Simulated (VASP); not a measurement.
# ZnSe (I-4m2) in VASP: notebook, part 2 of 2

VASP 6.6.1.

**3. Single point, r2SCAN (in-plane strain -0.005, then relaxed in part)**

POSCAR reads:

```
ZnSe
1.0
    2.8187651083      2.8187651083      0.0000000000
   -2.8187651083      2.8187651083      0.0000000000
    0.0000000000      2.8187651083      2.8489307904
Zn Se
1 1
Direct
    0.0000000000      0.0000000000      0.0000000000
    0.7500000000      0.2500000000      0.5000000000
```

INCAR.step1 reads:

```
PREC = Accurate ; ENCUT = 520
ISMEAR = 0 ; SIGMA = 0.01
LREAL = False ; LASPH = True
NELM = 100 ; NBANDS = 16
GGA = PE ; ALGO = Normal
EDIFF = 1E-4 ; LWAVE = True
LCHARG = False
```

INCAR.step2 reads:

```
PREC = Accurate ; ENCUT = 520
EDIFF = 1E-6 ; ISMEAR = 0
SIGMA = 0.01 ; LREAL = False
LASPH = True ; NELM = 100
ALGO = Normal ; ISIF = 2
LWAVE = False ; LCHARG = False
METAGGA = R2SCAN ; LMIXTAU = True
NBANDS = 16 ; ISTART = 1
```

KPOINTS reads:

```
regular mesh
0
Gamma
  8 8 8
```

Potentials or basis: VASP PAW PBE potentials, release 64 (Zn, Se).

Launch:

```bash
$ cat potpaw_PBE.64/Zn/POTCAR potpaw_PBE.64/Se/POTCAR > POTCAR
$ cp INCAR.step1 INCAR
$ mpirun -np 1 vasp_std > vasp.out
$ cp INCAR.step2 INCAR
$ mpirun -np 1 vasp_std > vasp.out
```

OUTCAR:

```text
PREC = Accurate
   ENCUT = 520
   EDIFF = 1E-6
   ISMEAR = 0
   LREAL = False
   LASPH = True
   NELM = 100
   ISIF = 2
   METAGGA = R2SCAN
   ISTART = 1

 ion  position               nearest neighbor table
   1  0.000  0.000  0.000-   2 2.45   2 2.45   2 2.45   2 2.45
   2  0.750  0.250  0.500-   1 2.45   1 2.45   1 2.45   1 2.45

  LATTYP: Found a body centered tetragonal cell.
 ALAT       =     3.9863358453
 C/A-ratio  =     1.4293481036

  Lattice vectors:

 A1 = (   2.8187651083,   0.0000000000,  -2.8489307904)
 A2 = (  -2.8187651083,   0.0000000000,  -2.8489307904)
 A3 = (   0.0000000000,   2.8187651083,   2.8489307904)

Analysis of symmetry for initial positions (statically):
=====================================================================
 Subroutine PRICEL returns:
 Original cell was already a primitive cell.

 Routine SETGRP: Setting up the symmetry group for a
 body centered tetragonal supercell.

 Subroutine GETGRP returns: Found  8 space group operations
 (whereof  8 operations were pure point group operations)
 out of a pool of 16 trial point group operations.

The static configuration has the point symmetry D_2d.

[... 156 lines left out ...]
  ---------------------------------------------------
  free energy    TOTEN  =       -24.90859271 eV

  energy without entropy =      -24.90859271  energy(sigma->0) =      -24.90859271

 E-fermi :   1.4769     XC(G=0):  -9.9460

 val. band max:        1.3577559755   @ k =   0.0000   0.0000   0.0000
 cond. band min:       3.2338059038   @ k =   0.0000   0.0000   0.0000
 fundamental gap:      1.8760499284
 Fermi energy:         1.4769300687

 k-point     1 :       0.0000    0.0000    0.0000
  band No.  band energies     occupation
      1     -12.4047      2.00000
      2      -5.3721      2.00000
      3      -5.3672      2.00000
      4      -5.3671      2.00000
      5      -4.9573      2.00000
      6      -4.9554      2.00000
[... 433 lines left out ...]
      3      -5.2886      2.00000
      4      -5.2347      2.00000
      5      -4.9687      2.00000
      6      -4.9344      2.00000
[... 8 lines left out ...]
     15      13.3827      0.00000
     16      14.4095      0.00000

 [... further k-points ...]
[... 5 lines left out ...]
  --------------------------------------------------------------------------------------
  -------------------------------------------------------------------------------------
  Total        0.1457307      0.1457307      0.0252893      0.0000000      0.0000000     -0.0000000
  in kB        5.1574128      5.1574128      0.8949897      0.0000000      0.0000000     -0.0000000
  external PRESSURE =       3.7366051 kB  Pullay stress =       0.0000000 kB

 VOLUME and BASIS-vectors are now :
 -----------------------------------------------------------------------------
  energy-cutoff  :      520.00
  volume of cell :       45.27
      direct lattice vectors                 reciprocal lattice vectors
     2.818765108  2.818765108  0.000000000     0.177382641  0.177382641 -0.175504439
    -2.818765108  2.818765108  0.000000000    -0.177382641  0.177382641 -0.175504439
     0.000000000  2.818765108  2.848930790     0.000000000  0.000000000  0.351008878

 POSITION                                       TOTAL-FORCE (eV/Angst)
 -----------------------------------------------------------------------------------
      0.00000      0.00000      0.00000        -0.000000      0.000000      0.000000
      1.40938      4.22815      1.42447         0.000000     -0.000000      0.000000
 -----------------------------------------------------------------------------------
    total drift:                               -0.000052     -0.000000     -0.000000

  FREE ENERGIE OF THE ION-ELECTRON SYSTEM (eV)
  ---------------------------------------------------
  free  energy   TOTEN  =       -24.9085927089 eV

  energy  without entropy=      -24.9085927089  energy(sigma->0) =      -24.90859271
```

OSZICAR.step1:

```text
N       E                     dE             d eps       ncg     rms          rms(c)
DAV:   1     0.876757613173E+02    0.87676E+02   -0.87236E+03  1888   0.127E+03
DAV:   2    -0.930106328403E+00   -0.88606E+02   -0.83717E+02  2120   0.253E+02
DAV:   3    -0.626351613868E+01   -0.53334E+01   -0.53146E+01  2344   0.609E+01
DAV:   4    -0.630395307802E+01   -0.40437E-01   -0.40434E-01  2368   0.561E+00
DAV:   5    -0.630414371701E+01   -0.19064E-03   -0.19064E-03  2440   0.351E-01    0.480E+00
DAV:   6    -0.603499595794E+01    0.26915E+00   -0.53241E-01  2840   0.239E+01    0.366E+00
DAV:   7    -0.601583973054E+01    0.19156E-01   -0.15504E-01  2136   0.351E+00    0.155E+00
DAV:   8    -0.601562641040E+01    0.21332E-03   -0.44061E-03  2664   0.679E-01    0.453E-01
DAV:   9    -0.601585307572E+01   -0.22667E-03   -0.10962E-03  2208   0.252E-01    0.665E-02
DAV:  10    -0.601595947516E+01   -0.10640E-03   -0.19085E-04  2360   0.103E-01    0.219E-02
DAV:  11    -0.601595271780E+01    0.67574E-05   -0.32329E-05  1248   0.516E-02
   1 F= -.60159527E+01 E0= -.60159527E+01  d E =-.339566E-47
```

Wall time 3.5 min (1 thread of Intel Xeon Platinum 8259CL at 2.50GHz (Skylake/Cascade Lake), shared host); peak memory 0.19 GiB.

Results:

```
Free energy            : -24.9086 eV
Pressure               : 0.4 GPa
Band gap on the k mesh : 1.88 eV
```

Caveat: the cell differs from its parent crystal (in-plane strain -0.005, then relaxed in part); the PAW data sets were made with another functional, which shifts forces and pressure a little.
